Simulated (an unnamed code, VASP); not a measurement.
**Ge2Sb in VASP and in the unnamed code**

```
Ge Sb
1.0
     3.77639    0.00000    0.00000
    -1.88819    3.27045    0.00000
     0.00000    0.00000    6.18019
Ge Sb
2 1
Cartesian
  1.8882 1.0901 4.7099
  0.0000 2.1803 1.4703
  0.0000 0.0000 0.0000
```

Change from the starting cell: species swapped into the ZrS2 type (P-3m1, No. 164).

Alike in both runs: task single point; functional PBE; k mesh 6 × 6 × 4; occupations gaussian, width 0.1 eV; no spin polarisation.

|  | VASP | unnamed code |
| --- | --- | --- |
| version | VASP 6.6.1 | unnamed code |
| potentials or method | VASP PAW PBE potentials, release 64 (Ge_d, Sb) | scalar-relativistic, plane waves, PAW |
| plane-wave cutoff (eV) | 520 | 420 |
| valence electrons in the cell | 33 | 43 |

VASP gave:

* gap on the k mesh at the Fermi level (eV): none
* pressure (GPa): 12.3
* traceless stress, the component that is largest in VASP (GPa): -5.16
* rms of the force components (eV/Å): 1.014

Problem. Estimate the unnamed code's values.

Solution. gap on the k mesh at the Fermi level (eV): none; pressure (GPa): 12.2; traceless stress, the component that is largest in VASP (GPa): -5.15; rms of the force components (eV/Å): 1.001.

Atom by atom the forces differ by 0.013 eV/Å (rms over components). A gap of «none» marks a metal or a gap that the smearing closes. The functional is the same, so the differences come from potentials, cutoffs and numerics. VASP's potentials hold 33 valence electrons a cell and the unnamed code's 43, so a difference there can come from the potentials and not from the codes.

Spin-orbit coupling is off throughout.

Time and hardware:

- unnamed code: 1.7 s of wall time on 1 thread of an Intel Xeon Platinum 8488C (Sapphire Rapids), started by `dft run input.yaml --threads 1 --pin off --max-ram 2560MiB --backend cpu --events-out ev --progress --plain --runs-dir out`.

Each run was timed once on a shared host, so it is rough. A time includes anything else that the run computed. The unnamed code was a development build.
